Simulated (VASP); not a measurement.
# BP (F-43m) in VASP: further runs, part 2 of 2

VASP 6.6.1.

## 4. Electric field gradients, r2SCAN

Contents of POSCAR:

```
BP
1.0
    0.0000000000      2.2690000000      2.2690000000
    2.2690000000      0.0000000000      2.2690000000
    2.2690000000      2.2690000000      0.0000000000
B P
1 1
Direct
    0.0000000000      0.0000000000      0.0000000000
    0.2500000000      0.2500000000      0.2500000000
```

Contents of INCAR.step1:

```
PREC = Accurate
ENCUT = 460
ISMEAR = -1
SIGMA = 0.02
LREAL = F
LASPH = T
NELM = 120
NBANDS = 11
GGA = PE
ALGO = Normal
EDIFF = 1E-5
LWAVE = T
LCHARG = F
GGA_COMPAT = F
```

Contents of INCAR.step2:

```
PREC = Accurate
ENCUT = 460
EDIFF = 1E-8
ISMEAR = -1
SIGMA = 0.02
LREAL = F
LASPH = T
NELM = 120
ALGO = Normal
ISIF = 2
LWAVE = F
LCHARG = F
METAGGA = R2SCAN
LMIXTAU = T
LEFG = T
NBANDS = 11
ISTART = 1
GGA_COMPAT = F
```

Contents of KPOINTS:

```
regular mesh
0
Gamma
  16 16 16
```

Potentials or basis: VASP PAW PBE potentials, release 64 (B, P).

Started as:

```
cat potpaw_PBE.64/B/POTCAR potpaw_PBE.64/P/POTCAR > POTCAR
cp INCAR.step1 INCAR
mpirun -np 1 vasp_std > vasp.out
cp INCAR.step2 INCAR
mpirun -np 1 vasp_std > vasp.out
```

OUTCAR:

```text
PREC = Accurate
   ENCUT = 460
   EDIFF = 1E-8
   ISMEAR = -1
   LREAL = F
   LASPH = T
   NELM = 120
   ISIF = 2
   METAGGA = R2SCAN
   ISTART = 1

 ion  position               nearest neighbor table
   1  0.000  0.000  0.000-   2 1.97   2 1.97   2 1.97   2 1.97
   2  0.250  0.250  0.250-   1 1.97   1 1.97   1 1.97   1 1.97

  LATTYP: Found a face centered cubic cell.
 ALAT       =     4.5380000000

  Lattice vectors:

 A1 = (   0.0000000000,   2.2690000000,   2.2690000000)
 A2 = (   2.2690000000,   0.0000000000,   2.2690000000)
 A3 = (   2.2690000000,   2.2690000000,   0.0000000000)

Analysis of symmetry for initial positions (statically):
=====================================================================
 Subroutine PRICEL returns:
 Original cell was already a primitive cell.

 Routine SETGRP: Setting up the symmetry group for a
 face centered cubic supercell.

 Subroutine GETGRP returns: Found 24 space group operations
[... 524 lines left out ...]
     0.000000000  2.269000000  2.269000000    -0.220361393  0.220361393  0.220361393
     2.269000000  0.000000000  2.269000000     0.220361393 -0.220361393  0.220361393
     2.269000000  2.269000000  0.000000000     0.220361393  0.220361393 -0.220361393

 POSITION                                       TOTAL-FORCE (eV/Angst)
 -----------------------------------------------------------------------------------
      0.00000      0.00000      0.00000         0.000000      0.000000      0.000000
      1.13450      1.13450      1.13450        -0.000000     -0.000000     -0.000000
 -----------------------------------------------------------------------------------
    total drift:                                0.000000      0.000000      0.000000

  FREE ENERGIE OF THE ION-ELECTRON SYSTEM (eV)
  ---------------------------------------------------
  free  energy   TOTEN  =       -17.3103091675 eV

  energy  without entropy=      -17.3103091675  energy(sigma->0) =      -17.31030917

 Electric field gradients (V/A^2)
---------------------------------------------------------------------
 ion       V_xx      V_yy      V_zz      V_xy      V_xz      V_yz
---------------------------------------------------------------------
   1      -0.000     0.000    -0.000     0.000     0.000     0.000
   2      -0.000    -0.000     0.000    -0.000    -0.000    -0.000
---------------------------------------------------------------------

 Electric field gradients after diagonalization (V/A^2)
 (convention: |V_zz| > |V_xx| > |V_yy|)
----------------------------------------------------------------------
 ion       V_xx      V_yy      V_zz     asymmetry (V_yy - V_xx)/ V_zz
----------------------------------------------------------------------
   1      -0.000    -0.000     0.000       0.000
   2       0.000     0.000    -0.000       0.000
----------------------------------------------------------------------

           NMR quadrupolar parameters

 Cq : quadrupolar parameter    Cq=e*Q*V_zz/h
 eta: asymmetry parameters     (V_yy - V_xx)/ V_zz
 Q  : nuclear electric quadrupole moment in mb (millibarn)
----------------------------------------------------------------------
 ion       Cq(MHz)       eta       Q (mb)
----------------------------------------------------------------------
   1       0.000       0.000       1.000
   2      -0.000       0.000       1.000
----------------------------------------------------------------------
```

OSZICAR.step1:

```text
N       E                     dE             d eps       ncg     rms          rms(c)
DAV:   1     0.787675367887E+01    0.78768E+01   -0.37218E+03  3190   0.597E+02
DAV:   2    -0.130871048059E+02   -0.20964E+02   -0.19950E+02  4297   0.105E+02
DAV:   3    -0.136355692042E+02   -0.54846E+00   -0.54695E+00  4013   0.148E+01
DAV:   4    -0.136375434444E+02   -0.19742E-02   -0.19741E-02  3651   0.106E+00
DAV:   5    -0.136375534158E+02   -0.99714E-05   -0.99713E-05  3986   0.743E-02    0.721E+00
DAV:   6    -0.130282783129E+02    0.60928E+00   -0.13907E+00  3610   0.508E+00    0.389E+00
DAV:   7    -0.129375222006E+02    0.90756E-01   -0.23229E-01  4007   0.239E+00    0.133E+00
DAV:   8    -0.129297026408E+02    0.78196E-02   -0.26460E-02  3756   0.921E-01    0.194E-01
DAV:   9    -0.129300250417E+02   -0.32240E-03   -0.70484E-04  3713   0.179E-01    0.124E-01
DAV:  10    -0.129302215975E+02   -0.19656E-03   -0.24755E-04  3612   0.985E-02    0.283E-02
DAV:  11    -0.129302322770E+02   -0.10680E-04   -0.11546E-05  3933   0.224E-02    0.335E-02
DAV:  12    -0.129302332388E+02   -0.96183E-06   -0.44028E-06  1847   0.104E-02
   1 F= -.12930233E+02 E0= -.12930233E+02  d E =-.230061E-12
```

It took 47 s on 1 thread of Intel Xeon 6975P-C (Granite Rapids), shared host; peak memory 0.15 GiB.

What came out:

```yaml
Free_energy: -17.3103 eV
Pressure: -0.6 GPa
Band_gap_on_the_k_mesh: 1.46 eV (least direct gap 3.64 eV)
Largest_electric_field_gradient_by_atom: under 0.05 V/Å² on every atom
```

Caveat: the PAW data sets were made with another functional, which shifts forces and pressure a little. A k mesh can miss the band edges.

## 5. Electric field gradients, PBE, collinear spin

Contents of INCAR:

```
PREC     = Accurate       # precision mode
ENCUT    = 420            # plane-wave cutoff, eV
EDIFF    = 1E-8           # SCF threshold, eV
ISMEAR   = -1             # smearing method
SIGMA    = 0.02           # smearing width, eV
LREAL    = False          # projectors in reciprocal space
LASPH    = True           # aspherical terms in the spheres
NELM     = 200            # most SCF steps
ALGO     = Normal         # electronic algorithm
ISIF     = 2              # what is computed and relaxed
LWAVE    = False          # write WAVECAR
LCHARG   = False          # write CHGCAR
ISPIN    = 2              # spin polarisation
MAGMOM   = 0.2 0.2        # initial moments
LORBIT   = 11             # projections on sites
GGA      = PE             # functional
LEFG     = True         
NBANDS   = 15             # bands
GGA_COMPAT= False
```

KPOINTS is that of step 4.

POSCAR is that of step 4.

Potentials or basis: VASP PAW PBE potentials, release 64 (B, P).

Started as:

```
cat potpaw_PBE.64/B/POTCAR potpaw_PBE.64/P/POTCAR > POTCAR
mpirun -np 1 vasp_std > vasp.out
```

OUTCAR:

```text
PREC = Accurate
   ENCUT = 420
   EDIFF = 1E-8
   ISMEAR = -1
   LREAL = False
   LASPH = True
   NELM = 200
   ISIF = 2
   ISPIN = 2
   LORBIT = 11
   GGA = PE

 ion  position               nearest neighbor table
   1  0.000  0.000  0.000-   2 1.97   2 1.97   2 1.97   2 1.97
   2  0.250  0.250  0.250-   1 1.97   1 1.97   1 1.97   1 1.97

  LATTYP: Found a face centered cubic cell.
 ALAT       =     4.5380000000

  Lattice vectors:

 A1 = (   0.0000000000,   2.2690000000,   2.2690000000)
 A2 = (   2.2690000000,   0.0000000000,   2.2690000000)
 A3 = (   2.2690000000,   2.2690000000,   0.0000000000)

Analysis of symmetry for initial positions (statically):
=====================================================================
 Subroutine PRICEL returns:
 Original cell was already a primitive cell.

 Routine SETGRP: Setting up the symmetry group for a
 face centered cubic supercell.

 Subroutine GETGRP returns: Found 24 space group operations
 (whereof 24 operations were pure point group operations)
 out of a pool of 48 trial point group operations.

The static configuration has the point symmetry T_d .

Analysis of symmetry for dynamics (positions and initial velocities):
=====================================================================
 Subroutine PRICEL returns:
 Original cell was already a primitive cell.
[... 1052 lines left out ...]

  FORCE on cell =-STRESS in cart. coord.  units (eV):
  Direction    XX          YY          ZZ          XY          YZ          ZX
  --------------------------------------------------------------------------------------
  -------------------------------------------------------------------------------------
  Total        0.1366490      0.1366490      0.1366490     -0.0000000      0.0000000      0.0000000
  in kB        9.3709476      9.3709476      9.3709476     -0.0000000      0.0000000      0.0000000
  external PRESSURE =       9.3709476 kB  Pullay stress =       0.0000000 kB

 VOLUME and BASIS-vectors are now :
 -----------------------------------------------------------------------------
  energy-cutoff  :      420.00
  volume of cell :       23.36
      direct lattice vectors                 reciprocal lattice vectors
     0.000000000  2.269000000  2.269000000    -0.220361393  0.220361393  0.220361393
     2.269000000  0.000000000  2.269000000     0.220361393 -0.220361393  0.220361393
     2.269000000  2.269000000  0.000000000     0.220361393  0.220361393 -0.220361393

 POSITION                                       TOTAL-FORCE (eV/Angst)
 -----------------------------------------------------------------------------------
      0.00000      0.00000      0.00000        -0.000000     -0.000000     -0.000000
      1.13450      1.13450      1.13450         0.000000      0.000000      0.000000
 -----------------------------------------------------------------------------------
    total drift:                                0.000000      0.000000      0.000000

  FREE ENERGIE OF THE ION-ELECTRON SYSTEM (eV)
  ---------------------------------------------------
  free  energy   TOTEN  =       -12.9303243684 eV

  energy  without entropy=      -12.9303243684  energy(sigma->0) =      -12.93032437

 Electric field gradients (V/A^2)
---------------------------------------------------------------------
 ion       V_xx      V_yy      V_zz      V_xy      V_xz      V_yz
---------------------------------------------------------------------
   1       0.000     0.000     0.000     0.000     0.000     0.000
   2      -0.000     0.000     0.000    -0.000    -0.000    -0.000
---------------------------------------------------------------------

 Electric field gradients after diagonalization (V/A^2)
 (convention: |V_zz| > |V_xx| > |V_yy|)
----------------------------------------------------------------------
 ion       V_xx      V_yy      V_zz     asymmetry (V_yy - V_xx)/ V_zz
----------------------------------------------------------------------
   1      -0.000    -0.000     0.000       0.000
   2       0.000     0.000    -0.000       0.000
----------------------------------------------------------------------

           NMR quadrupolar parameters

 Cq : quadrupolar parameter    Cq=e*Q*V_zz/h
 eta: asymmetry parameters     (V_yy - V_xx)/ V_zz
 Q  : nuclear electric quadrupole moment in mb (millibarn)
----------------------------------------------------------------------
 ion       Cq(MHz)       eta       Q (mb)
----------------------------------------------------------------------
   1       0.000       0.000       1.000
   2      -0.000       0.000       1.000
----------------------------------------------------------------------

 total charge

# of ion       s       p       d       tot
------------------------------------------
    1        0.668   1.273   0.000   1.941
    2        0.993   1.576   0.000   2.569
--------------------------------------------------
tot          1.661   2.850   0.000   4.510

 magnetization (x)

# of ion       s       p       d       tot
------------------------------------------
    1        0.000   0.000   0.000   0.000
    2       -0.000  -0.000   0.000  -0.000
--------------------------------------------------
tot          0.000   0.000   0.000   0.000
```

Run time: 30 s. Hardware: 1 thread of Intel Xeon 6975P-C (Granite Rapids), shared host; peak memory 0.18 GiB.

Results:

- Free energy: -12.9303 eV
- Pressure: 0.9 GPa
- Band gap on the k mesh: 1.25 eV (least direct gap 3.40 eV)
- Net moment: 0.00 μB per cell
- Largest electric field gradient by atom: under 0.05 V/Å² on every atom
- Valence electrons inside the program's atomic spheres: B 1.94; P 2.57

Levels at points of the mesh, in eV from the valence-band top:
Spin up:
```tsv
k point	band 1	band 2	band 3	band 4	band 5	band 6	band 7	band 8
(0.00, 0.00, 0.00)	-15.46	0.00	0.00	0.00	3.40	3.40	3.40	7.37
(0.50, 0.00, 0.00)	-12.14	-9.03	-1.76	-1.76	3.78	4.71	4.71	10.13
(0.50, 0.50, 0.00)	-10.61	-8.58	-4.11	-4.11	1.33	1.66	12.12	12.12
```
Spin down:
```csv
k point,band 1,band 2,band 3,band 4,band 5,band 6,band 7,band 8
"(0.00, 0.00, 0.00)",-15.46,0.00,0.00,0.00,3.40,3.40,3.40,7.37
"(0.50, 0.00, 0.00)",-12.14,-9.03,-1.76,-1.76,3.78,4.71,4.71,10.13
"(0.50, 0.50, 0.00)",-10.61,-8.58,-4.11,-4.11,1.33,1.66,12.12,12.12
```

A k mesh can miss the band edges. PBE gaps usually lie below the measured ones, often by a third to a half.

## 6. Overview

| level | potentials or basis | spin | cutoff (eV) | gap on the mesh (eV) | pressure (GPa) |
| --- | --- | --- | --- | --- | --- |
| LDA | VASP PAW LDA potentials, release 64 (B, P) | off | 420 | 1.20 | -5.3 |
| PBEsol | VASP PAW PBE potentials, release 64 (B, P) | off | 420 | 1.14 | -1.8 |
| r2SCAN | VASP PAW PBE potentials, release 64 (B, P) | off | 460 | 1.46 | -0.6 |
| PBE | VASP PAW PBE potentials, release 64 (B, P) | collinear | 420 | 1.25 | 0.9 |

Alike in all rows: task electric field gradients; cell as given; k mesh 16 × 16 × 16; smearing fermi-dirac 0.02 eV.

Caveats: the PAW data sets were made with another functional, which shifts forces and pressure a little (at least some runs); the cell stands under tension (at least some runs).

Total energies depend on the potentials used, so only differences within one code and one set of settings carry meaning.
